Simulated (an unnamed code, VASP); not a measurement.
**CaCl2 in VASP and in the unnamed code**

```
Ca Cl
1.0
     3.80976    0.00000    0.00000
    -1.90488    3.29935    0.00000
     0.00000    0.00000   32.00000
Ca Cl
1 2
Direct
  0.00000 0.00000 0.50000
  0.33333 0.66667 0.55114
  0.33333 0.66667 0.44886
```

Change from the starting cell: biaxial strain -0.020, then relaxed in part.

Alike in both runs: functional PBE; dispersion D3(BJ); k mesh 9 × 9 × 1; occupations gaussian, width 0.02 eV; no spin polarisation.

The unnamed code relaxed the structure, and its values are those at the end. VASP's run is a single point on that final structure, the one shown.

|  | VASP | unnamed code |
| --- | --- | --- |
| version | VASP 6.6.1 | unnamed code |
| potentials or method | VASP PAW PBE potentials, release 64 (Ca_sv, Cl) | scalar-relativistic, plane waves, PAW |
| plane-wave cutoff (eV) | 400 | 420 |
| valence electrons in the cell | 24 | 24 |

The unnamed code gave:

| Item | Value |
| --- | --- |
| gap on the k mesh at the Fermi level (eV) | 4.88 |
| least direct gap on the mesh (eV) | 4.89 |
| rms of the force components (eV/Å) | 0.002 |

Q: Estimate VASP's values.

A: gap on the k mesh at the Fermi level (eV): 4.89; least direct gap on the mesh (eV): 4.90; rms of the force components (eV/Å): 0.009.

The unnamed code's warnings: stress scf threshold loose.
